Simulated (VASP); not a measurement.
# CuI (F-43m) in VASP: further runs

Runs on CuI. Level: PBE+U. Tasks: single point.

All numbers are computed with VASP 6.6.1; they aren't measurements. Logs are shortened: lines on timing, memory, paths and dates and some standing lists are left out, and cuts for length are marked.

### 1 The cell of the first run

The structure is cubic, space group F-43m (No. 216). Conventional cell: a = 6.063 Å, b = 6.063 Å, c = 6.063 Å, α = 90.00°, β = 90.00°, γ = 90.00°. Cu (site symmetry -43m) has 4 I at 2.63 Å within 3.5 Å. Within 3.5 Å of I (site symmetry -43m) lie 4 Cu at 2.63 Å.

### 2 Single point, PBE+U, collinear spin

Input file INCAR:

```
PREC = Accurate ; ENCUT = 520
EDIFF = 1E-6 ; ISMEAR = -1
SIGMA = 0.1 ; LREAL = F
LASPH = T ; NELM = 150
ALGO = Normal ; ISIF = 2
LWAVE = F ; LCHARG = F
ISPIN = 2 ; MAGMOM = 1 1 0 0
LORBIT = 11 ; LMAXMIX = 4
LDAU = T ; LDAUTYPE = 2
LDAUL = 2 -1 ; LDAUU = 6.9 0
LDAUJ = 0 0 ; LDAUPRINT = 1
GGA = PE ; NBANDS = 30
```

Input file KPOINTS:

```
regular mesh
0
Gamma
  6 6 6
```

Input file POSCAR:

```
CuI
1.0
    6.0630000000      3.0315000000      3.0315000000
    3.0315000000      6.0630000000      3.0315000000
    3.0315000000      3.0315000000      6.0630000000
Cu I
2 2
Direct
    0.3750000000      0.3750000000      0.3750000000
    0.8750000000      0.8750000000      0.8750000000
    0.0000000000      0.0000000000      0.0000000000
    0.5000000000      0.5000000000      0.5000000000
```

Potentials or basis: VASP PAW PBE potentials, release 64 (Cu, I).

Started as:

```bash
$ cat potpaw_PBE.64/Cu/POTCAR potpaw_PBE.64/I/POTCAR > POTCAR
$ mpirun -np 1 vasp_std > vasp.out
```

OUTCAR:

```text
PREC = Accurate
   ENCUT = 520
   EDIFF = 1E-6
   ISMEAR = -1
   LREAL = F
   LASPH = T
   NELM = 150
   ISIF = 2
   ISPIN = 2
   LORBIT = 11
   GGA = PE

 ion  position               nearest neighbor table
   1  0.375  0.375  0.375-   3 2.63   4 2.63   3 2.63   3 2.63
   2  0.875  0.875  0.875-   4 2.63   3 2.63   4 2.63   4 2.63
   3  0.000  0.000  0.000-   2 2.63   1 2.63   1 2.63   1 2.63
   4  0.500  0.500  0.500-   1 2.63   2 2.63   2 2.63   2 2.63

  LATTYP: Found a trigonal (rhomboedric) cell.
 ALAT       =     7.4256281552
 COS(alpha) =     0.8333333333

  Lattice vectors:

 A1 = (   6.0630000000,   3.0315000000,   3.0315000000)
 A2 = (   3.0315000000,   6.0630000000,   3.0315000000)
 A3 = (   3.0315000000,   3.0315000000,   6.0630000000)

Analysis of symmetry for initial positions (statically):
=====================================================================
 Subroutine PRICEL returns following result:

  LATTYP: Found a face centered cubic cell.
 ALAT       =     6.0630000000
[... 12 lines left out ...]
 Subroutine GETGRP returns: Found  6 space group operations
 (whereof  6 operations were pure point group operations)
 out of a pool of 12 trial point group operations.

The static configuration has the point symmetry C_3v.

Analysis of symmetry for dynamics (positions and initial velocities):
=====================================================================
 Subroutine PRICEL returns following result:

  LATTYP: Found a face centered cubic cell.
 ALAT       =     6.0630000000
[... 12 lines left out ...]
 Subroutine GETGRP returns: Found  6 space group operations
 (whereof  6 operations were pure point group operations)
 out of a pool of 12 trial point group operations.

The dynamic configuration has the point symmetry C_3v.

Analysis of structural, dynamic, and magnetic symmetry:
=====================================================================
 Subroutine PRICEL returns following result:

  LATTYP: Found a face centered cubic cell.
 ALAT       =     6.0630000000
[... 12 lines left out ...]
 Subroutine GETGRP returns: Found  6 space group operations
 (whereof  6 operations were pure point group operations)
 out of a pool of 12 trial point group operations.

The overall configuration has the point symmetry C_3v.

 Subroutine INISYM returns: Found  6 space group operations
 (whereof  6 operations are pure point group operations),
 and found     2 'primitive' translations

----------------------------------------------------------------------------------------

                                     Primitive cell

  volume of cell :      55.7189

  direct lattice vectors                    reciprocal lattice vectors
     0.000000000 -3.031500000  3.031500000     0.164934851 -0.164934851  0.164934851
    -3.031500000  0.000000000  3.031500000    -0.164934851  0.164934851  0.164934851
    -3.031500000 -3.031500000  0.000000000    -0.164934851 -0.164934851 -0.164934851

  length of vectors
     4.287188414  4.287188414  4.287188414     0.285675541  0.285675541  0.285675541

  position of ions in fractional coordinates (direct lattice)
     0.750000000  0.750000000  0.750000000
     1.000000000  0.000000000  0.000000000

  ion indices of the primitive-cell ions
   primitive index   ion index
                 1           1
                 2           4

----------------------------------------------------------------------------------------

 KPOINTS: regular mesh

Automatic generation of k-mesh.
 Grid dimensions read from file:
 generate k-points for:    6    6    6

 Generating k-lattice:

  Cartesian coordinates                     Fractional coordinates (reciprocal lattice)
     0.041233713 -0.013744571 -0.013744571     0.166666667  0.000000000  0.000000000
    -0.013744571  0.041233713 -0.013744571     0.000000000  0.166666667  0.000000000
    -0.013744571 -0.013744571  0.041233713     0.000000000  0.000000000  0.166666667

  Length of vectors
     0.045585585  0.045585585  0.045585585

  Shift w.r.t. Gamma in fractional coordinates (k-lattice)
     0.000000000  0.000000000  0.000000000

 Subroutine IBZKPT returns following result:
 ===========================================

 Found     32 irreducible k-points:

[... 70 lines left out ...]
 LDA+U is selected, type is set to LDAUTYPE =  2
   angular momentum for each species LDAUL =     2   -1
   U (eV)           for each species LDAUU =   6.9  0.0
   J (eV)           for each species LDAUJ =   0.0  0.0
   GGA     = PE    functional components
   LHFCALC =     F    Hartree Fock is set to
   AEXX    =    0.0000 exact exchange contribution
   IVDW    =     0    specifies the selected vdW correction
   LEPSILON=     F    determine dielectric tensor
   LRPA    =     F    only Hartree local field effects (RPA)
 spin polarized calculation
  energy-cutoff  :      520.00
  volume of cell :      111.44
 maximum number of plane-waves:      3028
   NGX = 27   NGY = 27   NGZ = 27

 number of electron      36.0000008 magnetization      -0.0000681

atom =   1  type =  1  l = 2

 onsite density matrix

spin component  1

  0.9590 -0.0000 -0.0000 -0.0000  0.0000
 -0.0000  0.9590  0.0000 -0.0000 -0.0000
 -0.0000  0.0000  0.9521  0.0000 -0.0000
 -0.0000 -0.0000  0.0000  0.9590  0.0000
  0.0000 -0.0000 -0.0000  0.0000  0.9521

spin component  2

  0.9590 -0.0000 -0.0000 -0.0000  0.0000
 -0.0000  0.9590  0.0000 -0.0000 -0.0000
 -0.0000  0.0000  0.9521  0.0000 -0.0000
 -0.0000 -0.0000  0.0000  0.9590  0.0000
  0.0000 -0.0000 -0.0000  0.0000  0.9521

 occupancies and eigenvectors

  o =  0.9521  v =  0.0002 -0.0001  0.9998 -0.0001  0.0184  0.0000  0.0000  0.0000  0.0000  0.0000      0.0000  0.0000  0.0000  0.0000  0.0000  0.0000  0.0000  0.0000  0.0000  0.0000
  o =  0.9521  v = -0.0000  0.0002 -0.0184 -0.0002  0.9998  0.0000  0.0000  0.0000  0.0000  0.0000      0.0000  0.0000  0.0000  0.0000  0.0000  0.0000  0.0000  0.0000  0.0000  0.0000
  o =  0.9521  v =  0.0000  0.0000  0.0000  0.0000  0.0000  0.0000  0.0002  0.0170 -0.0002  0.9999      0.0000  0.0000  0.0000  0.0000  0.0000  0.0000  0.0000  0.0000  0.0000  0.0000
  o =  0.9521  v =  0.0000  0.0000  0.0000  0.0000  0.0000  0.0002 -0.0001  0.9999 -0.0001 -0.0170      0.0000  0.0000  0.0000  0.0000  0.0000  0.0000  0.0000  0.0000  0.0000  0.0000
  o =  0.9590  v =  0.0000  0.0000  0.0000  0.0000  0.0000  0.5774  0.5774  0.0000  0.5774 -0.0000      0.0000  0.0000  0.0000  0.0000  0.0000  0.0000  0.0000  0.0000  0.0000  0.0000
  o =  0.9590  v =  0.5774  0.5774  0.0000  0.5774 -0.0000  0.0000  0.0000  0.0000  0.0000  0.0000      0.0000  0.0000  0.0000  0.0000  0.0000  0.0000  0.0000  0.0000  0.0000  0.0000
  o =  0.9590  v =  0.0000  0.0000  0.0000  0.0000  0.0000 -0.8165  0.4082  0.0003  0.4082 -0.0000      0.0000  0.0000  0.0000  0.0000  0.0000  0.0000  0.0000  0.0000  0.0000  0.0000
  o =  0.9590  v =  0.0000  0.0000  0.0000  0.0000  0.0000 -0.0000  0.7071  0.0000 -0.7071 -0.0003      0.0000  0.0000  0.0000  0.0000  0.0000  0.0000  0.0000  0.0000  0.0000  0.0000
  o =  0.9590  v = -0.8165  0.4082  0.0002  0.4082 -0.0000  0.0000  0.0000  0.0000  0.0000  0.0000      0.0000  0.0000  0.0000  0.0000  0.0000  0.0000  0.0000  0.0000  0.0000  0.0000
  o =  0.9590  v = -0.0000  0.7071  0.0000 -0.7071 -0.0002  0.0000  0.0000  0.0000  0.0000  0.0000      0.0000  0.0000  0.0000  0.0000  0.0000  0.0000  0.0000  0.0000  0.0000  0.0000

atom =   2  type =  1  l = 2

 onsite density matrix

spin component  1

  0.9590 -0.0000 -0.0000 -0.0000  0.0000
 -0.0000  0.9590  0.0000 -0.0000 -0.0000
 -0.0000  0.0000  0.9521  0.0000 -0.0000
 -0.0000 -0.0000  0.0000  0.9590  0.0000
  0.0000 -0.0000 -0.0000  0.0000  0.9521

spin component  2

  0.9590 -0.0000 -0.0000 -0.0000  0.0000
 -0.0000  0.9590  0.0000 -0.0000 -0.0000
 -0.0000  0.0000  0.9521  0.0000 -0.0000
 -0.0000 -0.0000  0.0000  0.9590  0.0000
  0.0000 -0.0000 -0.0000  0.0000  0.9521

 occupancies and eigenvectors

  o =  0.9521  v =  0.0002 -0.0001  1.0000 -0.0001  0.0014  0.0000  0.0000  0.0000  0.0000  0.0000      0.0000  0.0000  0.0000  0.0000  0.0000  0.0000  0.0000  0.0000  0.0000  0.0000
  o =  0.9521  v = -0.0000  0.0002 -0.0014 -0.0002  1.0000  0.0000  0.0000  0.0000  0.0000  0.0000      0.0000  0.0000  0.0000  0.0000  0.0000  0.0000  0.0000  0.0000  0.0000  0.0000
  o =  0.9521  v =  0.0000  0.0000  0.0000  0.0000  0.0000  0.0000  0.0002  0.0006 -0.0002  1.0000      0.0000  0.0000  0.0000  0.0000  0.0000  0.0000  0.0000  0.0000  0.0000  0.0000
  o =  0.9521  v =  0.0000  0.0000  0.0000  0.0000  0.0000 -0.0002  0.0001 -1.0000  0.0001  0.0006      0.0000  0.0000  0.0000  0.0000  0.0000  0.0000  0.0000  0.0000  0.0000  0.0000
  o =  0.9590  v =  0.0000  0.0000  0.0000  0.0000  0.0000  0.5774  0.5774  0.0000  0.5774  0.0000      0.0000  0.0000  0.0000  0.0000  0.0000  0.0000  0.0000  0.0000  0.0000  0.0000
  o =  0.9590  v =  0.5774  0.5774  0.0000  0.5774 -0.0000  0.0000  0.0000  0.0000  0.0000  0.0000      0.0000  0.0000  0.0000  0.0000  0.0000  0.0000  0.0000  0.0000  0.0000  0.0000
  o =  0.9590  v =  0.0000  0.0000  0.0000  0.0000  0.0000  0.6995  0.0149 -0.0002 -0.7144 -0.0001      0.0000  0.0000  0.0000  0.0000  0.0000  0.0000  0.0000  0.0000  0.0000  0.0000
  o =  0.9590  v =  0.0000  0.0000  0.0000  0.0000  0.0000  0.4211 -0.8164 -0.0001  0.3953  0.0002      0.0000  0.0000  0.0000  0.0000  0.0000  0.0000  0.0000  0.0000  0.0000  0.0000
  o =  0.9590  v = -0.8165  0.4082  0.0002  0.4082 -0.0000  0.0000  0.0000  0.0000  0.0000  0.0000      0.0000  0.0000  0.0000  0.0000  0.0000  0.0000  0.0000  0.0000  0.0000  0.0000
  o =  0.9590  v = -0.0000  0.7071  0.0000 -0.7071 -0.0002  0.0000  0.0000  0.0000  0.0000  0.0000      0.0000  0.0000  0.0000  0.0000  0.0000  0.0000  0.0000  0.0000  0.0000  0.0000

 number of electron      36.0000008 magnetization       0.0000106

 Free energy of the ion-electron system (eV)
  ---------------------------------------------------
  ext. energy  EPLUGINS =         0.00000000
  ---------------------------------------------------
  free energy    TOTEN  =        -7.59890107 eV

  energy without entropy =       -7.59889960  energy(sigma->0) =       -7.59890034

 E-fermi :   4.7741     XC(G=0):  -8.8570

 val. band max:        3.5775159353   @ k =   0.0000   0.0000   0.0000
 cond. band min:       5.7470766485   @ k =   0.0000   0.0000   0.0000
 fundamental gap:      2.1695607131
 Fermi energy:         4.7741385695

 spin component 1

 k-point     1 :       0.0000    0.0000    0.0000
  band No.  band energies     occupation
      1      -9.5508      1.00000
      2      -9.0310      1.00000
      3      -1.0707      1.00000
      4      -0.2828      1.00000
      5      -0.2828      1.00000
      6      -0.2827      1.00000
[... 1577 lines left out ...]
     29      15.1178      0.00000
     30      15.3200      0.00000

 [... further k-points ...]

------------------------ aborting loop because EDIFF is reached ----------------------------------------

  FORCE on cell =-STRESS in cart. coord.  units (eV):
  Direction    XX          YY          ZZ          XY          YZ          ZX
  --------------------------------------------------------------------------------------
  -------------------------------------------------------------------------------------
  Total        0.8283017      0.8283017      0.8283017     -0.0040858     -0.0040858     -0.0040858
  in kB       11.9087563     11.9087563     11.9087563     -0.0587431     -0.0587431     -0.0587431
  external PRESSURE =      11.9087563 kB  Pullay stress =       0.0000000 kB

 VOLUME and BASIS-vectors are now :
 -----------------------------------------------------------------------------
  energy-cutoff  :      520.00
  volume of cell :      111.44
      direct lattice vectors                 reciprocal lattice vectors
     6.063000000  3.031500000  3.031500000     0.247402276 -0.082467425 -0.082467425
     3.031500000  6.063000000  3.031500000    -0.082467425  0.247402276 -0.082467425
     3.031500000  3.031500000  6.063000000    -0.082467425 -0.082467425  0.247402276

 POSITION                                       TOTAL-FORCE (eV/Angst)
 -----------------------------------------------------------------------------------
      4.54725      4.54725      4.54725         0.000409      0.000409      0.000409
     10.61025     10.61025     10.61025         0.000409      0.000409      0.000409
      0.00000      0.00000      0.00000        -0.000409     -0.000409     -0.000409
      6.06300      6.06300      6.06300        -0.000409     -0.000409     -0.000409
 -----------------------------------------------------------------------------------
    total drift:                               -0.000087     -0.000087     -0.000087

  FREE ENERGIE OF THE ION-ELECTRON SYSTEM (eV)
  ---------------------------------------------------
  free  energy   TOTEN  =        -7.5989010702 eV

  energy  without entropy=       -7.5988996042  energy(sigma->0) =       -7.59890034

 total charge

# of ion       s       p       d       tot
------------------------------------------
    1        0.301   0.242   9.539  10.081
    2        0.301   0.242   9.539  10.081
    3        1.493   2.791   0.038   4.322
    4        1.493   2.791   0.038   4.322
--------------------------------------------------
tot          3.588   6.065  19.154  28.806

 magnetization (x)

# of ion       s       p       d       tot
------------------------------------------
    1       -0.000  -0.000   0.000   0.000
    2       -0.000  -0.000   0.000   0.000
    3        0.000   0.000  -0.000   0.000
    4        0.000   0.000  -0.000   0.000
--------------------------------------------------
tot          0.000   0.000   0.000   0.000
```

It took 6.4 min on 1 thread of AMD EPYC 9R45 (Zen 5), shared host; peak memory 0.6 GiB.

What came out:

```
Free energy                                           : -7.5989 eV
Pressure                                              : 1.2 GPa
Band gap on the k mesh                                : 2.17 eV
Net moment                                            : 0.00 μB per cell
Valence electrons inside the program's atomic spheres : Cu 10.08; I 4.32
```

Levels at points of the mesh, in eV from the valence-band top:
Spin up:
| k point | band 15 | band 16 | band 17 | band 18 | band 19 | band 20 | band 21 | band 22 |
| --- | --- | --- | --- | --- | --- | --- | --- | --- |
| (0.00, 0.00, 0.00) | -0.74 | 0.00 | 0.00 | 0.00 | 2.17 | 3.14 | 5.88 | 5.88 |
| (0.50, 0.00, 0.00) | -1.71 | -1.71 | -1.33 | -1.33 | 4.06 | 4.06 | 5.52 | 5.52 |
| (0.50, 0.50, 0.00) | -1.89 | -1.89 | -0.74 | -0.74 | 3.14 | 3.47 | 3.74 | 6.27 |
| (0.50, 0.50, 0.50) | -0.39 | -0.39 | -0.39 | -0.39 | 3.29 | 3.29 | 6.38 | 6.38 |
Spin down:
```csv
k point,band 16,band 17,band 18,band 19,band 20,band 21
"(0.00, 0.00, 0.00)",0.00,0.00,0.00,2.17,3.14,5.88
"(0.50, 0.00, 0.00)",-1.71,-1.33,-1.33,4.06,4.06,5.52
"(0.50, 0.50, 0.00)",-1.89,-0.74,-0.74,3.14,3.47,3.74
"(0.50, 0.50, 0.50)",-0.39,-0.39,-0.39,3.29,3.29,6.38
```

Eigenvalues of the final occupation matrices:
```csv
site,spin,trace,eigenvalues
site 1 d,1,4.78,0.95 0.95 0.96 0.96 0.96
site 1 d,2,4.78,0.95 0.95 0.96 0.96 0.96
site 2 d,1,4.78,0.95 0.95 0.96 0.96 0.96
site 2 d,2,4.78,0.95 0.95 0.96 0.96 0.96
```

Caveat: spin-orbit coupling is left out, which moves the levels of the heavy elements. A k mesh can miss the band edges.

(Part 1 of 2 ends here.)
